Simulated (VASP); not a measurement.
# Tm3F (I4/mmm) in VASP: notebook, part 2 of 2

VASP 6.6.1. Earlier steps stand in the parts before.

### 3 Single point, PBE

This run uses another cell than the first one, of 21.72 Å³/atom.

Contents of INCAR:

```
SYSTEM = Tm3F
ALGO     = All            ! electronic algorithm
EDIFF    = 1E-6           ! SCF threshold, eV
ENCUT    = 800            ! plane-wave cutoff, eV
GGA      = PE             ! functional
GGA_COMPAT= .False.      
ISEARCH  = 1            
ISIF     = 2              ! what is computed and relaxed
ISMEAR   = 0              ! smearing method
KPAR     = 4            
LASPH    = .True.         ! aspherical terms in the spheres
LCHARG   = .False.        ! write CHGCAR
LMAXMIX  = 6              ! l up to which the mixer works
LREAL    = .False.        ! projectors in reciprocal space
LWAVE    = .False.        ! write WAVECAR
NBANDS   = 46             ! bands
NELM     = 300            ! most SCF steps
PREC     = Accurate       ! precision mode
SIGMA    = 0.1            ! smearing width, eV
```

Contents of KPOINTS:

```
k-points
0
Gamma
  6 6 6
  0 0 0
```

Contents of POSCAR:

```
Tm3F
1.0
   -2.2074585400      2.2074585400      4.4572306500
    2.2074585400     -2.2074585400      4.4572306500
    2.2074585400      2.2074585400     -4.4572306500
Tm F
3 1
Direct
    0.7500000000      0.2500000000      0.5000000000
    0.2500000000      0.7500000000      0.5000000000
    0.5000000000      0.5000000000      0.0000000000
    0.0000000000      0.0000000000      0.0000000000
```

Potentials or basis: VASP PAW PBE potentials, release 64 (Tm, F).

Launch:

```console
> cat potpaw_PBE.64/Tm/POTCAR potpaw_PBE.64/F/POTCAR > POTCAR
> mpirun -np 4 vasp_std > vasp.out
```

OUTCAR:

```text
SYSTEM = Tm3F
   EDIFF = 1E-6
   ENCUT = 800
   GGA = PE
   ISIF = 2
   ISMEAR = 0
   LASPH = .True.
   LREAL = .False.
   NELM = 300
   PREC = Accurate

 ion  position               nearest neighbor table
   1  0.750  0.250  0.500-   2 3.12   2 3.12   2 3.12   2 3.12   3 3.14   3 3.14   3 3.14   3 3.14

   2  0.250  0.750  0.500-   1 3.12   1 3.12   1 3.12   1 3.12   3 3.14   3 3.14   3 3.14   3 3.14

   3  0.500  0.500  0.000-   2 3.14   1 3.14   1 3.14   2 3.14   1 3.14   2 3.14   2 3.14   1 3.14

   4  0.000  0.000  0.000-

  LATTYP: Found a body centered tetragonal cell.
 ALAT       =     4.4149170800
 C/A-ratio  =     2.0191684551

  Lattice vectors:

 A1 = (  -2.2074585400,   2.2074585400,   4.4572306500)
 A2 = (   2.2074585400,  -2.2074585400,   4.4572306500)
 A3 = (   2.2074585400,   2.2074585400,  -4.4572306500)

Analysis of symmetry for initial positions (statically):
=====================================================================
 Subroutine PRICEL returns:
 Original cell was already a primitive cell.

 Routine SETGRP: Setting up the symmetry group for a
 body centered tetragonal supercell.

 Subroutine GETGRP returns: Found 16 space group operations
 (whereof 16 operations were pure point group operations)
 out of a pool of 16 trial point group operations.

The static configuration has the point symmetry D_4h.

Analysis of symmetry for dynamics (positions and initial velocities):
=====================================================================
 Subroutine PRICEL returns:
 Original cell was already a primitive cell.

 Routine SETGRP: Setting up the symmetry group for a
 body centered tetragonal supercell.

 Subroutine GETGRP returns: Found 16 space group operations
 (whereof 16 operations were pure point group operations)
 out of a pool of 16 trial point group operations.

The dynamic configuration has the point symmetry D_4h.

 Subroutine INISYM returns: Found 16 space group operations
 (whereof 16 operations are pure point group operations),
 and found     1 'primitive' translations

----------------------------------------------------------------------------------------

                                     Primitive cell

  volume of cell :      86.8781

  direct lattice vectors                    reciprocal lattice vectors
    -2.207458540  2.207458540  4.457230650     0.000000000  0.226504820  0.112177278
     2.207458540 -2.207458540  4.457230650     0.226504820  0.000000000  0.112177278
     2.207458540  2.207458540 -4.457230650     0.226504820  0.226504820  0.000000000

  length of vectors
     5.441750773  5.441750773  5.441750773     0.252761103  0.252761103  0.320326189

  position of ions in fractional coordinates (direct lattice)
     0.750000000  0.250000000  0.500000000
     0.250000000  0.750000000  0.500000000
     0.500000000  0.500000000  0.000000000
     0.000000000  0.000000000  0.000000000

  ion indices of the primitive-cell ions
   primitive index   ion index
                 1           1
                 2           2
                 3           3
                 4           4

----------------------------------------------------------------------------------------

 KPOINTS: k-points

Automatic generation of k-mesh.
 Grid dimensions read from file:
 generate k-points for:    6    6    6

 Generating k-lattice:

  Cartesian coordinates                     Fractional coordinates (reciprocal lattice)
     0.000000000  0.037750803  0.018696213     0.166666667  0.000000000 -0.000000000
     0.037750803  0.000000000  0.018696213     0.000000000  0.166666667 -0.000000000
     0.037750803  0.037750803  0.000000000     0.000000000  0.000000000  0.166666667

  Length of vectors
     0.042126851  0.042126851  0.053387698

  Shift w.r.t. Gamma in fractional coordinates (k-lattice)
     0.000000000  0.000000000  0.000000000

 Subroutine IBZKPT returns following result:
 ===========================================

 Found     30 irreducible k-points:

 Following reciprocal coordinates:
            Coordinates               Weight
  0.000000  0.000000  0.000000      1.000000
  0.166667 -0.000000  0.000000      8.000000
  0.333333 -0.000000  0.000000      8.000000
  0.500000 -0.000000  0.000000      4.000000
  0.166667  0.166667  0.000000      8.000000
  0.333333  0.166667  0.000000     16.000000
[... 16 lines left out ...]
 -0.333333 -0.333333  0.166667      8.000000
 -0.166667 -0.333333  0.166667      8.000000
 [... further k-points ...]
   k-points           NKPTS =     30   k-points in BZ     NKDIM =     30   number of bands    NBANDS=     46
   number of dos      NEDOS =    301   number of ions     NIONS =      4
   total plane-waves  NPLWV = 125000
   dimension x,y,z NGX =    50 NGY =   50 NGZ =   50
   dimension x,y,z NGXF=   100 NGYF=  100 NGZF=  100
   ions per type =               3   1
   NGX,Y,Z   is equivalent  to a cutoff of  15.28, 15.28, 15.28 a.u.
   NGXF,Y,Z  is equivalent  to a cutoff of  30.55, 30.55, 30.55 a.u.
 SYSTEM =  Tm3F
   PREC   = accura    normal or accurate (medium, high low for compatibility)
   ISTART =      0    job   : 0-new  1-cont  2-samecut
   ICHARG =      2    charge: 1-file 2-atom 10-const
   ISPIN  =      1    spin polarized calculation?
   LNONCOLLINEAR =      F non collinear calculations
   LSORBIT =      F    spin-orbit coupling
   LASPH  =      T    aspherical Exc in radial PAW
   ENCUT  =  800.0 eV  58.80 Ry    7.67 a.u.  12.55 12.55 12.55*2*pi/ulx,y,z
   NELM   =    300;   NELMIN=  2; NELMDL= -5     # of ELM steps
   EDIFF  = 0.1E-05   stopping-criterion for ELM
   LREAL  =      F    real-space projection
   EDIFFG = 0.1E-04   stopping-criterion for IOM
   NSW    =      0    number of steps for IOM
   IBRION =     -1    ionic relax: 0-MD 1-quasi-New 2-CG
   NFREE  =      0    steps in history (QN), initial steepest desc. (CG)
   ISIF   =      2    stress and relaxation
   ISYM   =      2    0-nonsym 1-usesym 2-fastsym
   POTIM  = 0.5000    time-step for ionic-motion
   TEBEG  =    0.0;   TEEND  =   0.0 temperature during run
   PSTRESS=    0.0 pullay stress
   NELECT =      76.0000    total number of electrons
   NUPDOWN=      -1.0000    fix difference up-down
   EMIN   =  10.00;   EMAX   =-10.00  energy-range for DOS
   EFERMI =   0.00;   METHOD = LEGACY
   ISMEAR =     0;   SIGMA  =   0.10  broadening in eV -4-tet -1-fermi 0-gaus
   EFERMI_NEDOS =   21; number of points for ismear=-14 and -15
   IALGO  =     58    algorithm
   IMIX   =      4    mixing-type and parameters
     AMIX     =   0.40;   BMIX     =  1.00
     AMIX_MAG =   1.60;   BMIX_MAG =  1.00
  volume/ion in A,a.u.               =      21.72       146.57
  Fermi-wavevector in a.u.,A,eV,Ry     =   1.565703  2.958749 33.353660  2.451425
  Thomas-Fermi vector in A             =   2.668140
   LORBIT       =      0    0 simple, 1 ext, 2 COOP (PROOUT), +10 PAW based schemes
   GGA     = PE    functional components
   LHFCALC =     F    Hartree Fock is set to
   AEXX    =    0.0000 exact exchange contribution
   IVDW    =     0    specifies the selected vdW correction
   LEPSILON=     F    determine dielectric tensor
   LRPA    =     F    only Hartree local field effects (RPA)
 non-spin polarized calculation
 Gauss-broadening in eV      SIGMA  =   0.10
  energy-cutoff  :      800.00
  volume of cell :       86.88
 maximum number of plane-waves:      4490
   NGX = 25   NGY = 25   NGZ = 25

 number of electron      76.0000013 magnetization

 Free energy of the ion-electron system (eV)
  ---------------------------------------------------
  ext. energy  EPLUGINS =         0.00000000
  ---------------------------------------------------
  free energy    TOTEN  =       -13.98148111 eV

  energy without entropy =      -13.77781979  energy(sigma->0) =      -13.87965045

 E-fermi :   2.9750     XC(G=0): -10.8271

 val. band max:        2.9657770353   @ k =  -0.3333   0.5000   0.3333
 cond. band min:       2.9858887248   @ k =  -0.1667   0.1667   0.0000
 fundamental gap:      0.0201116895
 Fermi energy:         2.9750445939

 k-point     1 :       0.0000    0.0000    0.0000
  band No.  band energies     occupation
      1     -46.9135      2.00000
      2     -46.7419      2.00000
      3     -46.7250      2.00000
      4     -20.8969      2.00000
      5     -20.7222      2.00000
      6     -20.6468      2.00000
[... 1165 lines left out ...]
     45       6.6122      0.00000
     46       7.1384      0.00000

 [... further k-points ...]

------------------------ aborting loop because EDIFF is reached ----------------------------------------

  FORCE on cell =-STRESS in cart. coord.  units (eV):
  Direction    XX          YY          ZZ          XY          YZ          ZX
  --------------------------------------------------------------------------------------
  -------------------------------------------------------------------------------------
  Total        4.1118459      4.1118459      6.4334086      0.0000000     -0.0000000      0.0000000
  in kB       75.8293273     75.8293273    118.6428327      0.0000000     -0.0000000      0.0000000
  external PRESSURE =      90.1004958 kB  Pullay stress =       0.0000000 kB

 VOLUME and BASIS-vectors are now :
 -----------------------------------------------------------------------------
  energy-cutoff  :      800.00
  volume of cell :       86.88
      direct lattice vectors                 reciprocal lattice vectors
    -2.207458540  2.207458540  4.457230650     0.000000000  0.226504820  0.112177278
     2.207458540 -2.207458540  4.457230650     0.226504820  0.000000000  0.112177278
     2.207458540  2.207458540 -4.457230650     0.226504820  0.226504820  0.000000000

 POSITION                                       TOTAL-FORCE (eV/Angst)
 -----------------------------------------------------------------------------------
      0.00000      2.20746      2.22862        -0.000000     -0.000000     -0.000000
      2.20746      0.00000      2.22862        -0.000000      0.000000     -0.000000
      0.00000      0.00000      4.45723         0.000000     -0.000000      0.000000
      0.00000      0.00000      0.00000         0.000000     -0.000000      0.000000
 -----------------------------------------------------------------------------------
    total drift:                               -0.000000      0.000000     -0.000000

  FREE ENERGIE OF THE ION-ELECTRON SYSTEM (eV)
  ---------------------------------------------------
  free  energy   TOTEN  =       -13.9814811050 eV

  energy  without entropy=      -13.7778251523  energy(sigma->0) =      -13.87965313
```

Wall time 20 min (4 MPI ranks of Intel Xeon Platinum 8259CL at 2.50GHz (Skylake/Cascade Lake), shared host); peak memory 0.67 GiB.

What came out:

```yaml
Free_energy: -13.9815 eV
Pressure: 9.0 GPa
Band_gap_on_the_k_mesh: zero (bands 38 and 39 overlap by 0.06 eV)
```

Caveat: the cell stands under pressure; spin-orbit coupling is left out, which moves the levels of the heavy elements; the run has no spin polarisation; semilocal functionals describe open f shells poorly, which spoils levels, moments and volumes.

The gap in the log of VASP goes by the Fermi energy; the results here count the filled bands.